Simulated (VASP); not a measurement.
# CoSi2 (Fm-3m) in VASP: notebook, part 2 of 2

VASP 6.6.1. The steps go on from the part before.

## (5) Relaxation of cell and atoms, PBE

This run uses another cell than the first one, of 12.80 Å³/atom.

Contents of INCAR:

```
  ALGO = Normal
  EDIFF = 1E-6
  EDIFFG = -0.005
  ENCUT = 600
  GGA = PE
  IBRION = 2
  ISIF = 3
  ISMEAR = 0
  LASPH = True
  LCHARG = False
  LREAL = False
  LWAVE = False
  NELM = 80
  NSW = 100
  PREC = Accurate
  SIGMA = 0.1
```

Contents of KPOINTS:

```
k-points
0
Gamma
  14 14 14
```

Contents of POSCAR:

```
CoSi2
1.0
    0.0000000000      2.6780000000      2.6780000000
    2.6780000000      0.0000000000      2.6780000000
    2.6780000000      2.6780000000      0.0000000000
Co Si
1 2
Direct
    0.0000000000      0.0000000000      0.0000000000
    0.2500000000      0.2500000000      0.2500000000
    0.7500000000      0.7500000000      0.7500000000
```

Potentials or basis: VASP PAW PBE potentials, release 64 (Co, Si).

Launch:

```sh
cat potpaw_PBE.64/Co/POTCAR potpaw_PBE.64/Si/POTCAR > POTCAR
mpirun -np 1 vasp_std > vasp.out
```

OUTCAR:

```text
EDIFF = 1E-6
   EDIFFG = -0.005
   ENCUT = 600
   GGA = PE
   IBRION = 2
   ISIF = 3
   ISMEAR = 0
   LASPH = True
   LREAL = False
   NELM = 80
   NSW = 100
   PREC = Accurate

 ion  position               nearest neighbor table
   1  0.000  0.000  0.000-   3 2.32   2 2.32   3 2.32   2 2.32   3 2.32   3 2.32   2 2.32   2 2.32

   2  0.250  0.250  0.250-   1 2.32   1 2.32   1 2.32   1 2.32   3 2.68   3 2.68   3 2.68   3 2.68
                             3 2.68   3 2.68
   3  0.750  0.750  0.750-   1 2.32   1 2.32   1 2.32   1 2.32   2 2.68   2 2.68   2 2.68   2 2.68
                             2 2.68   2 2.68

  LATTYP: Found a face centered cubic cell.
 ALAT       =     5.3560000000

  Lattice vectors:

 A1 = (   0.0000000000,   2.6780000000,   2.6780000000)
 A2 = (   2.6780000000,   0.0000000000,   2.6780000000)
 A3 = (   2.6780000000,   2.6780000000,   0.0000000000)

Analysis of symmetry for initial positions (statically):
=====================================================================
 Subroutine PRICEL returns:
 Original cell was already a primitive cell.

 Routine SETGRP: Setting up the symmetry group for a
 face centered cubic supercell.

 Subroutine GETGRP returns: Found 48 space group operations
 (whereof 48 operations were pure point group operations)
 out of a pool of 48 trial point group operations.

The static configuration has the point symmetry O_h .

Analysis of symmetry for dynamics (positions and initial velocities):
=====================================================================
 Subroutine PRICEL returns:
 Original cell was already a primitive cell.

 Routine SETGRP: Setting up the symmetry group for a
 face centered cubic supercell.

 Subroutine GETGRP returns: Found 48 space group operations
 (whereof 48 operations were pure point group operations)
 out of a pool of 48 trial point group operations.

The dynamic configuration has the point symmetry O_h .

 Subroutine INISYM returns: Found 48 space group operations
 (whereof 48 operations are pure point group operations),
 and found     1 'primitive' translations

[... 142 lines left out ...]
  ---------------------------------------------------
  free energy    TOTEN  =       -19.29730905 eV

  energy without entropy =      -19.29215211  energy(sigma->0) =      -19.29473058

------------------------ aborting loop because EDIFF is reached ----------------------------------------

  FORCE on cell =-STRESS in cart. coord.  units (eV):
  Direction    XX          YY          ZZ          XY          YZ          ZX
  --------------------------------------------------------------------------------------
  -------------------------------------------------------------------------------------
  Total        0.0590468      0.0590468      0.0590468     -0.0000000     -0.0000000      0.0000000
  in kB        2.4628900      2.4628900      2.4628900     -0.0000000     -0.0000000      0.0000000
  external PRESSURE =       2.4628900 kB  Pullay stress =       0.0000000 kB
[... 61 lines left out ...]
--------------------------------------- Ionic step        3  -------------------------------------------

 number of electron      17.0000005 magnetization

 Free energy of the ion-electron system (eV)
  ---------------------------------------------------
  ext. energy  EPLUGINS =         0.00000000
  ---------------------------------------------------
  free energy    TOTEN  =       -19.29733988 eV

  energy without entropy =      -19.29217845  energy(sigma->0) =      -19.29475917

 E-fermi :  10.0889     XC(G=0): -11.7408

 val. band max:       10.0860845179   @ k =   0.4286   0.2143   0.0714
 cond. band min:      10.1064235855   @ k =   0.3571   0.0714   0.0000
 fundamental gap:      0.0203390676
 Fermi energy:        10.0888928764

 k-point     1 :       0.0000    0.0000    0.0000
  band No.  band energies     occupation
      1      -3.0383      2.00000
      2       6.0051      2.00000
      3       6.0051      2.00000
      4       6.0051      2.00000
      5       8.1740      2.00000
      6       8.1740      2.00000
      7      10.8227      0.00000
      8      13.4804      0.00000
      9      13.4804      0.00000
     10      13.4804      0.00000
     11      13.5268      0.00000
     12      13.5268      0.00000
[... 331 lines left out ...]
 k-point    24 :       0.2857    0.1429    0.0000
  band No.  band energies     occupation
      1      -1.9186      2.00000
      2       4.2298      2.00000
      3       6.1412      2.00000
      4       6.2167      2.00000
      5       7.3495      2.00000
      6       8.3505      2.00000
      7       9.1882      2.00000
      8      10.1896      0.15443
      9      10.8086      0.00000
     10      11.9931      0.00000
     11      14.2468      0.00000
     12      14.9185      0.00000

 [... further k-points ...]

------------------------ aborting loop because EDIFF is reached ----------------------------------------

  FORCE on cell =-STRESS in cart. coord.  units (eV):
  Direction    XX          YY          ZZ          XY          YZ          ZX
  --------------------------------------------------------------------------------------
  -------------------------------------------------------------------------------------
  Total        0.0048235      0.0048235      0.0048235      0.0000000      0.0000000      0.0000000
  in kB        0.2009594      0.2009594      0.2009594      0.0000000      0.0000000      0.0000000
  external PRESSURE =       0.2009594 kB  Pullay stress =       0.0000000 kB
[... 18 lines left out ...]
  FREE ENERGIE OF THE ION-ELECTRON SYSTEM (eV)
  ---------------------------------------------------
  free  energy   TOTEN  =       -19.2973398847 eV

  energy  without entropy=      -19.2921784546  energy(sigma->0) =      -19.29475917

 reached required accuracy - stopping structural energy minimisation
```

OSZICAR:

```text
N       E                     dE             d eps       ncg     rms          rms(c)
DAV:   1     0.765308580935E+02    0.76531E+02   -0.78272E+03  2496   0.152E+03
DAV:   2    -0.158831262643E+02   -0.92414E+02   -0.86668E+02  2524   0.272E+02
DAV:   3    -0.205992602896E+02   -0.47161E+01   -0.45204E+01  3248   0.704E+01
DAV:   4    -0.207120769736E+02   -0.11282E+00   -0.11255E+00  3016   0.102E+01
[... 20 lines left out ...]
DAV:   2    -0.192997692824E+02   -0.18469E-02   -0.18580E-02  3304   0.300E+00    0.403E-01
DAV:   3    -0.192973496998E+02    0.24196E-02   -0.96113E-03  3300   0.220E+00    0.397E-02
DAV:   4    -0.192973424722E+02    0.72276E-05   -0.16671E-04  2580   0.112E-01    0.152E-02
DAV:   5    -0.192973399668E+02    0.25054E-05   -0.84597E-06  3492   0.569E-02    0.508E-03
DAV:   6    -0.192973398847E+02    0.82085E-07   -0.55276E-07  1380   0.104E-02
   3 F= -.19297340E+02 E0= -.19294759E+02  d E =-.308301E-04
```

CONTCAR:

```text
CoSi2
   1.00000000000000
    -0.0000000000000000    2.6790340170553493    2.6790340170553493
     2.6790340170553493   -0.0000000000000000    2.6790340170553493
     2.6790340170553493    2.6790340170553493    0.0000000000000000
  Co              Si
     1     2
Direct
     0.0000000000000000    0.0000000000000000    0.0000000000000000
     0.2500000000000000    0.2500000000000000    0.2500000000000000
     0.7500000000000000    0.7500000000000000    0.7500000000000000

  0.00000000E+00  0.00000000E+00  0.00000000E+00
  0.00000000E+00  0.00000000E+00  0.00000000E+00
  0.00000000E+00  0.00000000E+00  0.00000000E+00
```

Run time: 69 s. Hardware: 1 thread of Intel Xeon Platinum 8559C (Emerald Rapids), shared host; peak memory 0.21 GiB.

What came out:

```
Free energy                           : -19.2973 eV
Relaxed volume                        : 12.82 Å³/atom
Relaxed cell                          : a = 3.789 Å, b = 3.789 Å, c = 3.789 Å, α = 60.00°, β = 60.00°, γ = 60.00°
Space group after relaxing (to 0.1 Å) : Fm-3m (No. 225)
Energy gained by relaxing             : 0.0 meV/atom
Ionic steps                           : 3
Pressure after relaxing               : 0.0 GPa
Band gap on the k mesh                : zero (an odd number of electrons rules out a gap without spin polarisation)
```

Final structure:
```xyz
3
Lattice="0.0000 2.6790 2.6790 2.6790 0.0000 2.6790 2.6790 2.6790 0.0000" Properties=species:S:1:pos:R:3 pbc="T T T"
Co    0.0000    0.0000    0.0000
Si    1.3395    1.3395    1.3395
Si    4.0186    4.0186    4.0186
```

Caveat: the run has no spin polarisation. Spin polarisation is off, so any magnetic state and its effect on volume and gap are missing.

## (6) Overview

```tsv
task	cell	cutoff (eV)	gap on the mesh (eV)	pressure (GPa)
single point	a = 3.828 Å, angles 60.0°, 3 atoms	520	none	-5.2
single point	a = 3.864 Å, angles 60.0°, 3 atoms	520	none	-9.3
single point	a = 3.912 Å, angles 60.0°, 3 atoms	520	none	-13.7
relaxation of cell and atoms	relaxed from a = 3.787 Å, angles 60.0°, 3 atoms	600	none	0.0
```

Alike in all rows: level PBE; potentials or basis VASP PAW PBE potentials, release 64 (Co, Si); no spin polarisation; k mesh 14 × 14 × 14; smearing gaussian 0.1 eV.

Caveats: the run has no spin polarisation; the cell stands under tension (at least some runs).

Total energies depend on the potentials used, so only differences within one code and one set of settings carry meaning.
